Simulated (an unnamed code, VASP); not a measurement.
## PbI2: VASP beside the unnamed code

File INCAR:

```
  PREC = Accurate
  ENCUT = 450
  EDIFF = 1E-7
  ISMEAR = 0
  SIGMA = 0.05
  LREAL = F
  LASPH = T
  NELM = 120
  ALGO = Normal
  ISIF = 2
  LWAVE = F
  LCHARG = F
  LDIPOL = T
  IDIPOL = 3
  DIPOL = 0.5 0.5 0.500
  GGA = PE
  IVDW = 12
  IBRION = 2
  NSW = 60
  EDIFFG = -0.04
  GGA_COMPAT = F
  NELMIN = 4
  NELMDL = -8
```

Contents of KPOINTS:

```
regular mesh
0
Gamma
  9 9 1
```

The input POSCAR:

```
PbI2
1.0
    4.5492481374      0.0000000000      0.0000000000
   -2.2746240687      3.9397644551      0.0000000000
    0.0000000000      0.0000000000     23.8080523219
I Pb
2 1
Direct
    0.6666666667      0.3333333333      0.4200259586
    0.0000000000      0.0000000000      0.5799740414
    0.3333333333      0.6666666667      0.5000012754
```

Input for the unnamed code:

```yaml
crystal:
  lattice:
    - [4.5492481374, 0.0, 0.0]
    - [-2.2746240687, 3.9397644551, 0.0]
    - [0.0, 0.0, 23.8080523219]
  atoms:
    - { symbol: I, position: [0.6666666667, 0.3333333333, 0.4200259586] }
    - { symbol: Pb, position: [0.3333333333, 0.6666666667, 0.5000012754] }
    - { symbol: I, position: [0.0, 0.0, 0.5799740414] }
basis:
  ecutwfc: 420.0
  fft_grid_basis: typed
kpoints:
  mp_grid: { grid: [9, 9, 1] }
hamiltonian:
  xc: pbe
  dispersion: d3bj
  pseudopotentials: { kind: paw }
scf:
  occupations: { method: gaussian, width: 0.05 }
output:
  forces: true
  eigenvalues: true
efield:
  axis: 3
  dipole_correction: true
  ramp_width: 0.04
relax:
  adjacent_minimum: "off"
  f_tol: 0.04
  max_steps: 40
```

Alike in both runs: task relaxation of the atoms; functional PBE; dispersion D3(BJ); k mesh 9 × 9 × 1; occupations gaussian, width 0.05 eV; no spin polarisation.

```csv
,VASP,unnamed code
version,VASP 6.6.1,unnamed code
potentials or method,"VASP PAW PBE potentials, release 64 (I, Pb_d), cutoff 450 eV","scalar-relativistic, plane waves, PAW"
valence electrons in the cell,28,48
```

VASP gave:

* gap on the k mesh at the Fermi level, each at its own relaxed structure (eV): 2.58

Q: What did the unnamed code give for the same quantities?

A: gap on the k mesh at the Fermi level, each at its own relaxed structure (eV): 2.59.

VASP's potentials hold 28 valence electrons a cell and the unnamed code's 48, so a difference there can come from the potentials and not from the codes.

Neither program's run includes spin-orbit coupling. Noted on VASP's run: the relaxation stopped at its first step, so nothing moved.

Run times:

|  | VASP | unnamed code |
| --- | --- | --- |
| wall time | not given | 50 s |
| run on | 1 core | 1 thread |
| processor | Intel Xeon 8259CL | Arm Neoverse N1 |
| launch command | `mpirun -np 1 vasp_std > vasp.out` | `dft run input.yaml --threads 1 --pin off --max-ram 2211MiB --backend cpu --events-out ev --progress --plain --runs-dir out` |

Each run was timed once on a shared host, so it is rough. The unnamed code's time covers its whole relaxation, of 2 steps. The unnamed code was a development build. These times show the scale of the cost.
